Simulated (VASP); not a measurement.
# LuHg in VASP: single point with PBE

Aim: the single point of LuHg with PBE.

All numbers are computed with VASP 6.6.1; they aren't measurements. Logs are shortened: lines on timing, memory, paths and dates and some standing lists are left out, and cuts for length are marked.

## (1) The cell of the first run

The cell holds a disordered packing, 2 atoms: a = 3.502 Å, b = 4.012 Å, c = 3.796 Å, α = 93.26°, β = 79.06°, γ = 86.61°.

## (2) Single point, PBE

POSCAR reads:

```
LuHg
1.0
    3.4865560000      0.1415910000      0.2932380000
    0.0949590000      4.0042810000     -0.2322040000
    0.4066700000     -0.0070330000      3.7740470000
Hg Lu
1 1
Direct
    0.5310920000      0.2927970000      0.2501060000
    0.0984620000      0.7554630000      0.8534380000
```

INCAR.step1 reads:

```
PREC = Accurate
ENCUT = 520
EDIFF = 1E-6
ISMEAR = -1
SIGMA = 0.1
LREAL = False
LASPH = True
NELM = 120
ALGO = Normal
ISIF = 2
LWAVE = False
LCHARG = True
GGA = PE
NBANDS = 26
GGA_COMPAT = False
NEDOS = 2001
LORBIT = 11
```

KPOINTS.step1 reads:

```
Automatic mesh
0
Gamma
  5 5 5
  0 0.5 0
```

INCAR.step2 reads:

```
PREC = Accurate
ENCUT = 520
EDIFF = 1E-6
ISMEAR = -5
SIGMA = 0.1
LREAL = False
LASPH = True
NELM = 120
ALGO = Normal
ISIF = 2
LWAVE = False
LCHARG = False
GGA = PE
LORBIT = 10
NBANDS = 26
NEDOS = 1001
ICHARG = 11
GGA_COMPAT = False
```

KPOINTS.step2 reads:

```
Automatic mesh
0
Gamma
  8 8 8
```

Potentials or basis: VASP PAW PBE potentials, release 64 (Hg, Lu).

Launch:

```bash
> cat potpaw_PBE.64/Hg/POTCAR potpaw_PBE.64/Lu/POTCAR > POTCAR
> cp INCAR.step1 INCAR
> cp KPOINTS.step1 KPOINTS
> mpirun -np 1 vasp_std > vasp.out
> cp INCAR.step2 INCAR
> cp KPOINTS.step2 KPOINTS
> mpirun -np 1 vasp_std > vasp.out
```

OUTCAR:

```text
PREC = Accurate
   ENCUT = 520
   EDIFF = 1E-6
   ISMEAR = -5
   LREAL = False
   LASPH = True
   NELM = 120
   ISIF = 2
   GGA = PE
   LORBIT = 10
   ICHARG = 11

 ion  position               nearest neighbor table
   1  0.531  0.293  0.250-   2 2.98   2 2.98   2 2.98   2 3.05   2 3.18   2 3.44   2 3.78
   2  0.098  0.755  0.853-   1 2.98   1 2.98   1 2.98   1 3.05   1 3.18   1 3.44   1 3.78

  LATTYP: Found a triclinic cell.
 ALAT       =     3.7959005137
 B/A-ratio  =     1.2250431008
 C/A-ratio  =     1.8202963427
 COS(alpha) =     0.0140331668
 COS(beta)  =     0.6125629034
 COS(gamma) =     0.6733309554

  Lattice vectors:

 A1 = (  -0.4066700000,   0.0070330000,  -3.7740470000)
 A2 = (   3.0798860000,   0.1486240000,  -3.4808090000)
 A3 = (  -3.9881850000,  -4.1388390000,  -3.8350810000)

Analysis of symmetry for initial positions (statically):
=====================================================================
 Subroutine PRICEL returns:
 Original cell was already a primitive cell.

 Routine SETGRP: Setting up the symmetry group for a
 triclinic supercell.

 Subroutine GETGRP returns: Found  1 space group operations
 (whereof  1 operations were pure point group operations)
 out of a pool of  2 trial point group operations.

The static configuration has the point symmetry C_1 .

Analysis of symmetry for dynamics (positions and initial velocities):
=====================================================================
 Subroutine PRICEL returns:
 Original cell was already a primitive cell.

 Routine SETGRP: Setting up the symmetry group for a
 triclinic supercell.

 Subroutine GETGRP returns: Found  1 space group operations
 (whereof  1 operations were pure point group operations)
 out of a pool of  2 trial point group operations.

The dynamic configuration has the point symmetry C_1 .

 Subroutine INISYM returns: Found  1 space group operations
 (whereof  1 operations are pure point group operations),
 and found     1 'primitive' translations

----------------------------------------------------------------------------------------

                                     Primitive cell

  volume of cell :      52.1425

  direct lattice vectors                    reciprocal lattice vectors
     3.486556000  0.141591000  0.293238000     0.289796356 -0.008684086 -0.031243002
     0.094959000  4.004281000 -0.232204000    -0.010287831  0.250068000  0.001574565
     0.406670000 -0.007033000  3.774047000    -0.023149733  0.016060556  0.267491967

  length of vectors
[... 91 lines left out ...]
   ISYM   =      2    0-nonsym 1-usesym 2-fastsym
   POTIM  = 0.5000    time-step for ionic-motion
   TEBEG  =    0.0;   TEEND  =   0.0 temperature during run
   PSTRESS=    0.0 pullay stress
   NELECT =      37.0000    total number of electrons
   NUPDOWN=      -1.0000    fix difference up-down
   EMIN   =  10.00;   EMAX   =-10.00  energy-range for DOS
   EFERMI =   0.00;   METHOD = LEGACY
   ISMEAR =    -5;   SIGMA  =   0.10  broadening in eV -4-tet -1-fermi 0-gaus
   EFERMI_NEDOS =   21; number of points for ismear=-14 and -15
   IALGO  =     38    algorithm
   IMIX   =      4    mixing-type and parameters
     AMIX     =   0.40;   BMIX     =  1.00
     AMIX_MAG =   1.60;   BMIX_MAG =  1.00
  volume/ion in A,a.u.               =      26.07       175.94
  Fermi-wavevector in a.u.,A,eV,Ry     =   1.460197  2.759372 29.010000  2.132175
  Thomas-Fermi vector in A             =   2.576675
   LORBIT       =     10    0 simple, 1 ext, 2 COOP (PROOUT), +10 PAW based schemes
   GGA     = PE    functional components
   LHFCALC =     F    Hartree Fock is set to
   AEXX    =    0.0000 exact exchange contribution
   IVDW    =     0    specifies the selected vdW correction
   LEPSILON=     F    determine dielectric tensor
   LRPA    =     F    only Hartree local field effects (RPA)
 non-spin polarized calculation
 Fermi weights with tetrahedron method with Bloechl corrections
  energy-cutoff  :      520.00
  volume of cell :       52.14
 maximum number of plane-waves:      1426
 NGX is ok and might be reduce to    28

 number of electron      37.0000000 magnetization

 Free energy of the ion-electron system (eV)
  ---------------------------------------------------
  ext. energy  EPLUGINS =         0.00000000
  ---------------------------------------------------
  free energy    TOTEN  =        -5.20930822 eV

  energy without entropy =       -5.20930822  energy(sigma->0) =       -5.20930822

 E-fermi :   2.9707     XC(G=0): -10.7907

 val. band max:        3.0814979268   @ k =   0.5000  -0.1250   0.2500
 cond. band min:       2.9047802057   @ k =  -0.2500   0.2500   0.0000
 fundamental gap:     -0.1767177211
 Fermi energy:         2.9706606653

 k-point     1 :       0.0000    0.0000    0.0000
  band No.  band energies     occupation
      1     -53.9986      2.00000
      2     -24.6501      2.00000
      3     -24.5952      2.00000
      4     -24.5453      2.00000
      5      -5.2918      2.00000
      6      -4.9243      2.00000
[... 685 lines left out ...]
     25      10.5792      0.00000
     26      11.3776      0.00000

 [... further k-points ...]

------------------------ aborting loop because EDIFF is reached ----------------------------------------

  FORCE on cell =-STRESS in cart. coord.  units (eV):
  Direction    XX          YY          ZZ          XY          YZ          ZX
  --------------------------------------------------------------------------------------
  -------------------------------------------------------------------------------------
  Total        0.4940531     -0.6704528     -0.6518757     -0.9872956      0.5709984     -0.9189315
  in kB       15.1807138    -20.6009289    -20.0301125    -30.3365219     17.5450030    -28.2359062
  external PRESSURE =      -8.4834425 kB  Pullay stress =       0.0000000 kB

 VOLUME and BASIS-vectors are now :
 -----------------------------------------------------------------------------
  energy-cutoff  :      520.00
  volume of cell :       52.14
      direct lattice vectors                 reciprocal lattice vectors
     3.486556000  0.141591000  0.293238000     0.289796356 -0.008684086 -0.031243002
     0.094959000  4.004281000 -0.232204000    -0.010287831  0.250068000  0.001574565
     0.406670000 -0.007033000  3.774047000    -0.023149733  0.016060556  0.267491967

 POSITION                                       TOTAL-FORCE (eV/Angst)
 -----------------------------------------------------------------------------------
      1.98120      1.24588      1.03166         0.030684     -0.296867      0.241485
      0.76210      3.03303      3.07437        -0.030684      0.296867     -0.241485
 -----------------------------------------------------------------------------------
    total drift:                               -0.000720     -0.000207      0.003072

  FREE ENERGIE OF THE ION-ELECTRON SYSTEM (eV)
  ---------------------------------------------------
  free  energy   TOTEN  =        -5.2093082225 eV

  energy  without entropy=       -5.2093082225  energy(sigma->0) =       -5.20930822

 total charge

# of ion       s       p       d       f       tot
--------------------------------------------------
    1        0.916   0.473   9.216   0.000  10.604
    2        2.297   6.053   0.705  13.978  23.033
--------------------------------------------------
tot          3.213   6.525   9.921  13.978  33.637
```

OUTCAR.step1:

```text
PREC = Accurate
   ENCUT = 520
   EDIFF = 1E-6
   ISMEAR = -1
   LREAL = False
   LASPH = True
   NELM = 120
   ISIF = 2
   GGA = PE
   LORBIT = 11

 ion  position               nearest neighbor table
[... 921 lines left out ...]

  FREE ENERGIE OF THE ION-ELECTRON SYSTEM (eV)
  ---------------------------------------------------
  free  energy   TOTEN  =        -5.2606845731 eV

  energy  without entropy=       -5.2130891216  energy(sigma->0) =       -5.23688685

 total charge

# of ion       s       p       d       f       tot
--------------------------------------------------
    1        0.912   0.469   9.216   0.000  10.597
    2        2.295   6.053   0.717  13.977  23.041
--------------------------------------------------
tot          3.206   6.522   9.933  13.977  33.638
```

Wall time 5.6 min (1 thread of Intel Xeon (Emerald Rapids), shared host); peak memory 0.45 GiB.

What came out:

| Item | Value |
| --- | --- |
| Valence electrons inside the program's atomic spheres | Hg 10.60; Lu 23.03 |

Levels at points of the mesh, in eV from the Fermi level:
```tsv
k point	band 14	band 15	band 16	band 17	band 18	band 19	band 20	band 21	band 22	band 23
(0.00, 0.00, 0.00)	-5.61	-5.61	-5.61	-5.59	0.17	0.29	2.87	3.26	3.75	4.11
(0.50, 0.00, 0.00)	-5.60	-5.59	-5.58	-4.60	-3.57	0.31	0.81	2.07	3.72	6.00
(0.00, 0.50, 0.00)	-5.61	-5.60	-5.59	-5.46	-4.34	0.51	1.51	2.72	3.69	4.00
(0.50, 0.50, 0.00)	-5.61	-5.61	-5.59	-4.41	-1.07	-0.77	0.58	2.28	2.79	4.32
(0.00, 0.00, 0.50)	-5.60	-5.60	-5.57	-5.33	-3.81	0.27	0.60	2.75	3.98	4.86
(0.50, 0.00, 0.50)	-5.61	-5.61	-5.60	-4.07	-1.61	0.50	1.09	1.92	3.06	4.68
(0.00, 0.50, 0.50)	-5.61	-5.61	-5.59	-4.87	-1.66	-0.93	-0.02	2.97	3.60	4.11
(0.50, 0.50, 0.50)	-5.61	-5.61	-5.60	-3.05	-1.76	-1.03	-0.78	3.00	4.25	4.62
```

Caveat: the k points lie up to 0.37 Å⁻¹ apart; spin-orbit coupling is left out, which moves the levels of the heavy elements.
